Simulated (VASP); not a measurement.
# TiSi (Cmmm) in VASP: further runs

The runs below take TiSi through single point, with PBEsol.

All numbers are computed with VASP 6.6.1; they aren't measurements. Logs are shortened: lines on timing, memory, paths and dates and some standing lists are left out, and cuts for length are marked.

## (1) The cell of the first run

The structure is orthorhombic, space group Cmmm (No. 65). The conventional cell has a = 3.578 Å, b = 4.172 Å, c = 3.918 Å, α = 90.00°, β = 90.00°, γ = 90.00°. Within 3.6 Å of Ti (site symmetry mmm) lie 8 Si at 2.65 to 2.86 Å and 6 Ti at 2.75 to 3.58 Å. Within 3.6 Å of Si (site symmetry mmm) lie 8 Ti at 2.65 to 2.86 Å and 6 Si at 2.75 to 3.58 Å.

## (2) Single point, PBEsol (strain -0.015 along x and y, +0.030 along z)

INCAR

```
SYSTEM = TiSi
  ALGO = Normal
  EDIFF = 1E-6
  ENCUT = 520
  GGA = PS
  ISIF = 2
  ISMEAR = 0
  LASPH = .True.
  LCHARG = .True.
  LELF = .True.
  LREAL = .False.
  LVHAR = .True.
  LWAVE = .False.
  NBANDS = 15
  NELM = 60
  PREC = Accurate
  SIGMA = 0.15
```

KPOINTS

```
k-points
0
Gamma
  18 18 12
  0 0 0
```

POSCAR

```
TiSi
1.0
    1.7889353300     -2.0858596400      0.0000000000
    1.7889353300      2.0858596400      0.0000000000
    0.0000000000      0.0000000000      3.9180520200
Ti Si
1 1
Direct
    0.5000000000      0.5000000000      0.0000000000
    0.0000000000      0.0000000000      0.5000000000
```

Potentials or basis: VASP PAW PBE potentials, release 64 (Ti_sv, Si).

Run with:

```console
cat potpaw_PBE.64/Ti_sv/POTCAR potpaw_PBE.64/Si/POTCAR > POTCAR
mpirun -np 1 vasp_std > vasp.out
```

OUTCAR:

```text
SYSTEM = TiSi
   EDIFF = 1E-6
   ENCUT = 520
   GGA = PS
   ISIF = 2
   ISMEAR = 0
   LASPH = .True.
   LREAL = .False.
   NELM = 60
   PREC = Accurate

 ion  position               nearest neighbor table
   1  0.500  0.500  0.000-   2 2.65   2 2.65   2 2.65   2 2.65   2 2.86   2 2.86   2 2.86   2 2.86

   2  0.000  0.000  0.500-   1 2.65   1 2.65   1 2.65   1 2.65   1 2.86   1 2.86   1 2.86   1 2.86

  LATTYP: Found a base centered orthorhombic cell.
 ALAT       =     3.5778706600
 B/A-ratio  =     1.1659782246
 C/A-ratio  =     1.0950792782

  Lattice vectors:

 A1 = (   1.7889353300,  -2.0858596400,   0.0000000000)
 A2 = (   1.7889353300,   2.0858596400,   0.0000000000)
 A3 = (   0.0000000000,   0.0000000000,   3.9180520200)

Analysis of symmetry for initial positions (statically):
=====================================================================
 Subroutine PRICEL returns:
 Original cell was already a primitive cell.

 Routine SETGRP: Setting up the symmetry group for a
 base centered orthorhombic supercell.

 Subroutine GETGRP returns: Found  8 space group operations
 (whereof  8 operations were pure point group operations)
 out of a pool of  8 trial point group operations.

The static configuration has the point symmetry D_2h.

Analysis of symmetry for dynamics (positions and initial velocities):
=====================================================================
 Subroutine PRICEL returns:
 Original cell was already a primitive cell.

 Routine SETGRP: Setting up the symmetry group for a
 base centered orthorhombic supercell.

 Subroutine GETGRP returns: Found  8 space group operations
 (whereof  8 operations were pure point group operations)
 out of a pool of  8 trial point group operations.

The dynamic configuration has the point symmetry D_2h.

 Subroutine INISYM returns: Found  8 space group operations
 (whereof  8 operations are pure point group operations),
 and found     1 'primitive' translations

----------------------------------------------------------------------------------------

                                     Primitive cell

  volume of cell :      29.2402

  direct lattice vectors                    reciprocal lattice vectors
     1.788935330 -2.085859640  0.000000000     0.279495850 -0.239709322  0.000000000
     1.788935330  2.085859640  0.000000000     0.279495850  0.239709322  0.000000000
     0.000000000  0.000000000  3.918052020     0.000000000  0.000000000  0.255228873

  length of vectors
[... 91 lines left out ...]
   TEBEG  =    0.0;   TEEND  =   0.0 temperature during run
   PSTRESS=    0.0 pullay stress
   NELECT =      16.0000    total number of electrons
   NUPDOWN=      -1.0000    fix difference up-down
   EMIN   =  10.00;   EMAX   =-10.00  energy-range for DOS
   EFERMI =   0.00;   METHOD = LEGACY
   ISMEAR =     0;   SIGMA  =   0.15  broadening in eV -4-tet -1-fermi 0-gaus
   EFERMI_NEDOS =   21; number of points for ismear=-14 and -15
   IALGO  =     38    algorithm
   IMIX   =      4    mixing-type and parameters
     AMIX     =   0.40;   BMIX     =  1.00
     AMIX_MAG =   1.60;   BMIX_MAG =  1.00
  volume/ion in A,a.u.               =      14.62        98.66
  Fermi-wavevector in a.u.,A,eV,Ry     =   1.339023  2.530387 24.395026  1.792984
  Thomas-Fermi vector in A             =   2.467448
   LORBIT       =      0    0 simple, 1 ext, 2 COOP (PROOUT), +10 PAW based schemes
   GGA     = PS    functional components
   LHFCALC =     F    Hartree Fock is set to
   AEXX    =    0.0000 exact exchange contribution
   IVDW    =     0    specifies the selected vdW correction
   LEPSILON=     F    determine dielectric tensor
   LRPA    =     F    only Hartree local field effects (RPA)
 non-spin polarized calculation
 Gauss-broadening in eV      SIGMA  =   0.15
  energy-cutoff  :      520.00
  volume of cell :       29.24
 maximum number of plane-waves:       814
   NGX = 11   NGY = 11   NGZ = 15

 number of electron      16.0000008 magnetization

 Free energy of the ion-electron system (eV)
  ---------------------------------------------------
  ext. energy  EPLUGINS =         0.00000000
  ---------------------------------------------------
  free energy    TOTEN  =       -15.30919325 eV

  energy without entropy =      -15.29706196  energy(sigma->0) =      -15.30312760

 E-fermi :  10.0592     XC(G=0): -11.8375

 val. band max:       10.0531783726   @ k =   0.3889   0.2778   0.0000
 cond. band min:      10.0654384447   @ k =   0.2222   0.2222   0.3333
 fundamental gap:      0.0122600721
 Fermi energy:        10.0591511788

 k-point     1 :       0.0000    0.0000    0.0000
  band No.  band energies     occupation
      1     -46.4101      2.00000
      2     -22.9333      2.00000
      3     -22.4606      2.00000
      4     -22.3416      2.00000
      5      -1.7559      2.00000
      6       7.5073      2.00000
      7       7.9254      2.00000
      8       8.9495      2.00000
      9      11.8257      0.00000
     10      12.4616      0.00000
     11      13.1141      0.00000
     12      15.6533      0.00000
     13      15.9083      0.00000
     14      16.4663      0.00000
[... 401 lines left out ...]
      2     -22.8974      2.00000
      3     -22.6691      2.00000
      4     -22.3924      2.00000
      5      -0.7699      2.00000
      6       7.6187      2.00000
      7       8.1006      2.00000
      8       8.7739      2.00000
      9      11.9194      0.00000
     10      12.0818      0.00000
     11      12.5369      0.00000
     12      13.0389      0.00000
     13      15.9449      0.00000
     14      17.2226      0.00000
     15      20.6731      0.00000

 [... further k-points ...]

------------------------ aborting loop because EDIFF is reached ----------------------------------------

  FORCE on cell =-STRESS in cart. coord.  units (eV):
  Direction    XX          YY          ZZ          XY          YZ          ZX
  --------------------------------------------------------------------------------------
  -------------------------------------------------------------------------------------
  Total       -0.5335668     -0.6811806     -1.4867638      0.0000000      0.0000000      0.0000000
  in kB      -29.2361019    -37.3244110    -81.4652993      0.0000000      0.0000000      0.0000000
  external PRESSURE =     -49.3419374 kB  Pullay stress =       0.0000000 kB

 VOLUME and BASIS-vectors are now :
 -----------------------------------------------------------------------------
  energy-cutoff  :      520.00
  volume of cell :       29.24
      direct lattice vectors                 reciprocal lattice vectors
     1.788935330 -2.085859640  0.000000000     0.279495850 -0.239709322  0.000000000
     1.788935330  2.085859640  0.000000000     0.279495850  0.239709322  0.000000000
     0.000000000  0.000000000  3.918052020     0.000000000  0.000000000  0.255228873

 POSITION                                       TOTAL-FORCE (eV/Angst)
 -----------------------------------------------------------------------------------
      1.78894      0.00000      0.00000         0.000000      0.000000      0.000000
      0.00000      0.00000      1.95903         0.000000      0.000000      0.000000
 -----------------------------------------------------------------------------------
    total drift:                                0.000000      0.000000     -0.000000

  FREE ENERGIE OF THE ION-ELECTRON SYSTEM (eV)
  ---------------------------------------------------
  free  energy   TOTEN  =       -15.3091932526 eV

  energy  without entropy=      -15.2970619559  energy(sigma->0) =      -15.30312760
```

OSZICAR:

```text
N       E                     dE             d eps       ncg     rms          rms(c)
DAV:   1     0.117474512688E+03    0.11747E+03   -0.80536E+03 19152   0.118E+03
DAV:   2    -0.673716270540E+01   -0.12421E+03   -0.11881E+03 20090   0.316E+02
DAV:   3    -0.163889903651E+02   -0.96518E+01   -0.94048E+01 33429   0.745E+01
DAV:   4    -0.168683971232E+02   -0.47941E+00   -0.47802E+00 20995   0.135E+01
DAV:   5    -0.168831547063E+02   -0.14758E-01   -0.14756E-01 27082   0.223E+00    0.116E+01
DAV:   6    -0.155397821193E+02    0.13434E+01   -0.45107E+00 22500   0.300E+01    0.394E+00
DAV:   7    -0.153327358451E+02    0.20705E+00   -0.52486E-01 21814   0.984E+00    0.284E+00
DAV:   8    -0.153125897937E+02    0.20146E-01   -0.15027E-01 23114   0.415E+00    0.744E-01
DAV:   9    -0.153091444048E+02    0.34454E-02   -0.24710E-02 21420   0.223E+00    0.384E-01
DAV:  10    -0.153092290311E+02   -0.84626E-04   -0.27915E-03 25425   0.630E-01    0.789E-02
DAV:  11    -0.153091957197E+02    0.33311E-04   -0.30367E-04 22219   0.148E-01    0.541E-02
DAV:  12    -0.153091940731E+02    0.16466E-05   -0.14648E-05 23355   0.393E-02    0.263E-02
DAV:  13    -0.153091932526E+02    0.82048E-06   -0.38367E-06 20216   0.180E-02
   1 F= -.15309193E+02 E0= -.15303128E+02  d E =-.121313E-01
```

stdout:

```text
POSCAR found type information on POSCAR TiSi
 POSCAR found :  2 types and       2 ions
 scaLAPACK will be used
 -----------------------------------------------------------------------------
|                                                                             |
|                                                                             |
|     You enforced a specific xc type in the INCAR file but a different       |
|     I HOPE YOU KNOW WHAT YOU ARE DOING!                                     |
|                                                                             |
 -----------------------------------------------------------------------------

 LDA part: xc-table for (Slater+PW92), standard interpolation
 POSCAR, INCAR and KPOINTS ok, starting setup
 FFT: planning ... GRIDC
 FFT: planning ... GRID_SOFT
 FFT: planning ... GRID
 WAVECAR not read
 entering main loop
```

Wall time 87 s (1 thread of Intel Xeon 6975P-C (Granite Rapids), shared host); peak memory 0.37 GiB.

Results:

| Item | Value |
| --- | --- |
| Free energy | -15.3092 eV |
| Pressure | -4.9 GPa |
| Band gap on the k mesh | zero (bands 8 and 9 overlap by 1.68 eV) |

Caveat: the cell differs from its parent crystal (strain -0.015 along x and y, +0.030 along z); the stress differs along the axes, from -8 to -3 GPa; the PAW data sets were made with another functional, which shifts forces and pressure a little.

## (3) Single point, PBEsol (strain +0.015 along x and y, -0.030 along z)

INCAR

```
PREC     = Accurate       # precision mode
ENCUT    = 520            # plane-wave cutoff, eV
EDIFF    = 1E-7           # SCF threshold, eV
ISMEAR   = 0              # smearing method
SIGMA    = 0.15           # smearing width, eV
LREAL    = F              # projectors in reciprocal space
LASPH    = T              # aspherical terms in the spheres
NELM     = 100            # most SCF steps
ALGO     = Normal         # electronic algorithm
ISIF     = 2              # what is computed and relaxed
LWAVE    = F              # write WAVECAR
LCHARG   = F              # write CHGCAR
GGA      = PS             # functional
NBANDS   = 15             # bands
```

KPOINTS

```
Automatic mesh
0
Gamma
  18 18 12
```

POSCAR

```
TiSi
1.0
    1.8434206700     -2.1493883600      0.0000000000
    1.8434206700      2.1493883600      0.0000000000
    0.0000000000      0.0000000000      3.6898159800
Ti Si
1 1
Direct
    0.5000000000      0.5000000000      0.0000000000
    0.0000000000      0.0000000000      0.5000000000
```

Potentials or basis: VASP PAW PBE potentials, release 64 (Ti_sv, Si).

Run with:

```console
cat potpaw_PBE.64/Ti_sv/POTCAR potpaw_PBE.64/Si/POTCAR > POTCAR
mpirun -np 1 vasp_std > vasp.out
```

OUTCAR:

```text
PREC = Accurate
   ENCUT = 520
   EDIFF = 1E-7
   ISMEAR = 0
   LREAL = F
   LASPH = T
   NELM = 100
   ISIF = 2
   GGA = PS

 ion  position               nearest neighbor table
   1  0.500  0.500  0.000-   2 2.61   2 2.61   2 2.61   2 2.61   2 2.83   2 2.83   2 2.83   2 2.83

   2  0.000  0.000  0.500-   1 2.61   1 2.61   1 2.61   1 2.61   1 2.83   1 2.83   1 2.83   1 2.83

  LATTYP: Found a base centered orthorhombic cell.
 ALAT       =     3.6868413400
 B/A-ratio  =     1.1659782246
 C/A-ratio  =     1.0008068261

  Lattice vectors:

 A1 = (   1.8434206700,  -2.1493883600,   0.0000000000)
 A2 = (   1.8434206700,   2.1493883600,   0.0000000000)
 A3 = (   0.0000000000,   0.0000000000,   3.6898159800)

Analysis of symmetry for initial positions (statically):
=====================================================================
 Subroutine PRICEL returns:
 Original cell was already a primitive cell.

 Routine SETGRP: Setting up the symmetry group for a
 base centered orthorhombic supercell.

 Subroutine GETGRP returns: Found  8 space group operations
 (whereof  8 operations were pure point group operations)
 out of a pool of  8 trial point group operations.
[... 178 lines left out ...]
      6       7.7191      2.00000
      7       8.8553      2.00000
      8       8.8734      2.00000
      9      11.5825      0.00000
     10      12.2681      0.00000
     11      12.7316      0.00000
     12      14.7897      0.00000
     13      15.5366      0.00000
     14      16.8473      0.00000
[... 401 lines left out ...]
      2     -22.9292      2.00000
      3     -22.7586      2.00000
      4     -22.5409      2.00000
      5      -0.6722      2.00000
      6       7.9277      2.00000
      7       8.2555      2.00000
      8       8.6795      2.00000
      9      11.6424      0.00000
     10      11.7948      0.00000
     11      12.5647      0.00000
     12      13.1493      0.00000
     13      16.5021      0.00000
     14      16.6974      0.00000
     15      20.1822      0.00000

 [... further k-points ...]

------------------------ aborting loop because EDIFF is reached ----------------------------------------

  FORCE on cell =-STRESS in cart. coord.  units (eV):
  Direction    XX          YY          ZZ          XY          YZ          ZX
  --------------------------------------------------------------------------------------
  -------------------------------------------------------------------------------------
  Total       -0.9599497     -0.8764752      0.0698646      0.0000000      0.0000000      0.0000000
  in kB      -52.5999113    -48.0259716      3.8281911      0.0000000      0.0000000      0.0000000
  external PRESSURE =     -32.2658973 kB  Pullay stress =       0.0000000 kB

 VOLUME and BASIS-vectors are now :
 -----------------------------------------------------------------------------
  energy-cutoff  :      520.00
  volume of cell :       29.24
      direct lattice vectors                 reciprocal lattice vectors
     1.843420670 -2.149388360  0.000000000     0.271234889 -0.232624317  0.000000000
     1.843420670  2.149388360  0.000000000     0.271234889  0.232624317  0.000000000
     0.000000000  0.000000000  3.689815980     0.000000000  0.000000000  0.271016226

 POSITION                                       TOTAL-FORCE (eV/Angst)
 -----------------------------------------------------------------------------------
      1.84342      0.00000      0.00000        -0.000000      0.000000      0.000000
      0.00000      0.00000      1.84491         0.000000     -0.000000      0.000000
 -----------------------------------------------------------------------------------
    total drift:                               -0.000000     -0.000000     -0.000000

  FREE ENERGIE OF THE ION-ELECTRON SYSTEM (eV)
  ---------------------------------------------------
  free  energy   TOTEN  =       -15.3033834760 eV

  energy  without entropy=      -15.2893988860  energy(sigma->0) =      -15.29639118
```

OSZICAR:

```text
N       E                     dE             d eps       ncg     rms          rms(c)
DAV:   1     0.117168064815E+03    0.11717E+03   -0.81059E+03 19160   0.119E+03
DAV:   2    -0.694897987043E+01   -0.12412E+03   -0.11865E+03 20076   0.317E+02
DAV:   3    -0.165613308595E+02   -0.96124E+01   -0.93832E+01 33502   0.747E+01
DAV:   4    -0.170344728876E+02   -0.47314E+00   -0.47156E+00 21354   0.135E+01
DAV:   5    -0.170483567766E+02   -0.13884E-01   -0.13883E-01 26809   0.216E+00    0.119E+01
DAV:   6    -0.155040902697E+02    0.15443E+01   -0.51103E+00 22753   0.317E+01    0.390E+00
DAV:   7    -0.153243330997E+02    0.17976E+00   -0.58358E-01 21442   0.103E+01    0.282E+00
DAV:   8    -0.153103262486E+02    0.14007E-01   -0.14891E-01 23828   0.423E+00    0.961E-01
DAV:   9    -0.153034386469E+02    0.68876E-02   -0.31979E-02 21169   0.258E+00    0.382E-01
DAV:  10    -0.153033831804E+02    0.55466E-04   -0.23437E-03 24109   0.587E-01    0.571E-02
DAV:  11    -0.153033895632E+02   -0.63828E-05   -0.37399E-04 23155   0.157E-01    0.653E-02
DAV:  12    -0.153033844357E+02    0.51274E-05   -0.24385E-05 22924   0.585E-02    0.267E-02
DAV:  13    -0.153033833851E+02    0.10506E-05   -0.45787E-06 21308   0.201E-02    0.280E-03
DAV:  14    -0.153033834760E+02   -0.90906E-07   -0.96992E-08 17763   0.378E-03
   1 F= -.15303383E+02 E0= -.15296391E+02  d E =-.139846E-01
```

Wall time 80 s (1 thread of Intel Xeon 6975P-C (Granite Rapids), shared host); peak memory 0.37 GiB.

Results:

| Item | Value |
| --- | --- |
| Free energy | -15.3034 eV |
| Pressure | -3.2 GPa |
| Band gap on the k mesh | zero (bands 8 and 9 overlap by 1.39 eV) |

Caveat: the cell differs from its parent crystal (strain +0.015 along x and y, -0.030 along z); the stress differs along the axes, from -5 to 0 GPa; the PAW data sets were made with another functional, which shifts forces and pressure a little.

## (4) Single point, PBEsol (strain +0.000 along x and y, +0.015 along z)

INCAR

```
PREC = Accurate ; ENCUT = 520
EDIFF = 1E-6 ; ISMEAR = 0
SIGMA = 0.15 ; LREAL = False
LASPH = True ; NELM = 60
ALGO = Normal ; ISIF = 2
LWAVE = False ; LCHARG = False
GGA = PS ; NBANDS = 15
```

KPOINTS

```
regular mesh
0
Gamma
  18 18 12
```

POSCAR

```
TiSi
1.0
    1.8161780000     -2.1176240000      0.0000000000
    1.8161780000      2.1176240000      0.0000000000
    0.0000000000      0.0000000000      3.8609930100
Ti Si
1 1
Direct
    0.5000000000      0.5000000000      0.0000000000
    0.0000000000      0.0000000000      0.5000000000
```

Run with:

```console
cat potpaw_PBE.64/Ti_sv/POTCAR potpaw_PBE.64/Si/POTCAR > POTCAR
mpirun -np 1 vasp_std > vasp.out
```

It took 82 s on 1 thread of Intel Xeon 6975P-C (Granite Rapids), shared host; peak memory 0.38 GiB.

The run converged. Its results:

| Property | Result |
| --- | --- |
| Free energy | -15.3046 eV |
| Pressure | -6.4 GPa |
| Band gap on the k mesh | zero (bands 8 and 9 overlap by 1.53 eV) |

Stress tensor (GPa, compression positive):
```
-5.79  0.00  0.00
 0.00 -5.93  0.00
 0.00  0.00 -7.42
```

Levels at points of the mesh, in eV from the Fermi level:
```
           k point  band 4  band 5  band 6  band 7  band 8  band 9  band 10  band 11  band 12  band 13
(0.00, 0.00, 0.00)  -32.48  -11.65   -2.42   -1.82   -1.09    1.66     2.30     2.89     5.23     6.02
(0.50, 0.00, 0.00)  -32.50   -7.56   -6.26   -2.88   -0.83    1.67     2.31     4.19     4.66     5.04
(0.50, 0.50, 0.00)  -32.88   -5.68   -3.70   -1.46   -1.24   -0.88    -0.31     2.69     3.07     4.16
(0.00, 0.00, 0.50)  -32.48  -10.37   -6.46   -0.82    0.44    0.69     1.71     2.96     7.01     7.95
(0.50, 0.00, 0.50)  -32.50   -7.85   -4.80   -2.57   -1.72    1.28     1.81     1.87     3.12     5.78
(0.50, 0.50, 0.50)  -32.91   -4.76   -3.73   -3.26   -3.12    2.04     2.57     2.63     3.88     4.17
```

Caveat: the cell differs from its parent crystal (strain +0.000 along x and y, +0.015 along z); the cell stands under tension; the PAW data sets were made with another functional, which shifts forces and pressure a little.

## (5) The runs side by side

| cell | gap on the mesh (eV) | pressure (GPa) |
| --- | --- | --- |
| a = 2.748, b = 2.748, c = 3.918 Å, angles 90.0, 90.0, 98.8°, 2 atoms | none | -4.9 |
| a = 2.832, b = 2.832, c = 3.690 Å, angles 90.0, 90.0, 98.8°, 2 atoms | none | -3.2 |
| a = 2.790, b = 2.790, c = 3.861 Å, angles 90.0, 90.0, 98.8°, 2 atoms | none | -6.4 |

Alike in all rows: task single point; level PBEsol; potentials or basis VASP PAW PBE potentials, release 64 (Ti_sv, Si); no spin polarisation; k mesh 18 × 18 × 12; cutoff (eV) 520; smearing gaussian 0.15 eV.

Caveats: the PAW data sets were made with another functional, which shifts forces and pressure a little; the stress differs along the axes, from -8 to -3 GPa (at least some runs); the stress differs along the axes, from -5 to 0 GPa (at least some runs); the cell stands under tension (at least some runs).

Absolute energies hang on the potentials; compare differences alone.
